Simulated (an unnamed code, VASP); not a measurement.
Two plane-wave programs on Be3ZnSe4

```
Be Zn Se
1.0
     5.33117    0.00000    0.00000
     0.00000    5.33117    0.00000
     0.00000    0.00000    5.33117
Be Zn Se
3 1 4
Cartesian
  0.0000 0.0000 2.6656
  0.0000 2.6656 0.0000
  2.6656 0.0000 0.0000
  2.6656 2.6656 2.6656
  4.0666 4.0666 1.2646
  4.0666 1.2646 4.0666
  1.2646 4.0666 4.0666
  1.2646 1.2646 1.2646
```

Change from the starting cell: species swapped into the MgZn3S4 type (P-43m, No. 215).

Alike in both runs: functional PBE; k mesh 2 × 2 × 2; occupations gaussian, width 0.15 eV; no spin polarisation.

The unnamed code relaxed the structure, and its values are those at the end. VASP's run is a single point on that final structure, the one shown.

|  | VASP | unnamed code |
| --- | --- | --- |
| version | VASP 6.6.1 | unnamed code |
| potentials or method | VASP PAW PBE potentials, release 64 (Be, Zn, Se) | scalar-relativistic, plane waves, PAW |
| plane-wave cutoff (eV) | 600 | 420 |
| valence electrons in the cell | 42 | 82 |

|  | VASP | unnamed code | unnamed code less VASP |
| --- | --- | --- | --- |
| gap on the k mesh at the Fermi level (eV) | 2.74 | 2.75 | +0.008 |
| least direct gap on the mesh (eV) | 2.74 | 2.75 | +0.008 |
| pressure (GPa) | 0.1 | 0.0 | -0.19 |
| rms of the force components (eV/Å) | 0.007 | 0.002 | -0.0050 |

VASP's potentials hold 42 valence electrons a cell and the unnamed code's 82, so a difference there can come from the potentials and not from the codes.

The k mesh is coarse, so the values compare programs but aren't converged.

Time and hardware:

- unnamed code: 4.5 s of wall time on 1 thread of an Intel Xeon 6975P-C (Granite Rapids), started by `dft run input.yaml --threads 1 --pin off --max-ram 2560MiB --backend cpu --events-out ev --progress --plain --runs-dir out`.

Each run was timed once on a host shared with other jobs, which can slow it. The unnamed code's time covers its whole relaxation, of 4 steps. The unnamed code was a development build. These times show the scale of the cost.
